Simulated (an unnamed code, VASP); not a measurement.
**One calculation of Cd3SeS2, two programs**

```
CELL_PARAMETERS angstrom
-2.09500 2.09500 8.88500
2.09500 -2.09500 8.88500
2.09500 2.09500 -8.88500
ATOMIC_POSITIONS crystal
Cd 0.75000 0.25000 0.50000
Cd 0.08333 0.58333 0.50000
Cd 0.41667 0.91667 0.50000
Se 0.00000 0.00000 0.00000
S 0.33333 0.33333 0.00000
S 0.66667 0.66667 0.00000
```

Alike in both runs: task relaxation of cell and atoms; functional PBE; k mesh 4 × 4 × 4; occupations gaussian, width 0.15 eV; no spin polarisation.

```csv
,VASP,unnamed code
version,VASP 6.6.1,unnamed code
potentials or method,"VASP PAW PBE potentials, release 64 (Cd, Se, S)","scalar-relativistic, plane waves, PAW"
plane-wave cutoff (eV),600,420
valence electrons in the cell,54,88
```

|  | VASP | unnamed code | unnamed code less VASP |
| --- | --- | --- | --- |
| gap on the k mesh at the Fermi level, each at its own relaxed structure (eV) | 0.78 | 0.79 | +0.012 |
| relaxed volume (Å³/atom) | 27.44 | 27.30 | -0.139 |
| relaxed length of the cell vector where the two differ most in proportion (Å) | 9.501 | 9.477 | -0.0240 |

VASP's potentials hold 54 valence electrons a cell and the unnamed code's 88, so a difference there can come from the potentials and not from the codes.

The k mesh is coarse, so the values compare programs but aren't converged.

How long it took:

|  | VASP | unnamed code |
| --- | --- | --- |
| wall time | not given | 32 s |
| run on | 1 core | 1 thread |
| processor | AMD EPYC 9R45 (Zen 5) | Arm Neoverse V2 |
| launch command | `mpirun -np 1 vasp_std > vasp.out` | `dft run input.yaml --threads 1 --pin off --max-ram 2560MiB --backend cpu --events-out ev --progress --plain --runs-dir out` |

Each time is that of a single run on a shared host, so it is rough. The unnamed code's time covers its whole relaxation, of 4 steps. The unnamed code was a development build. These times show the scale of the cost.
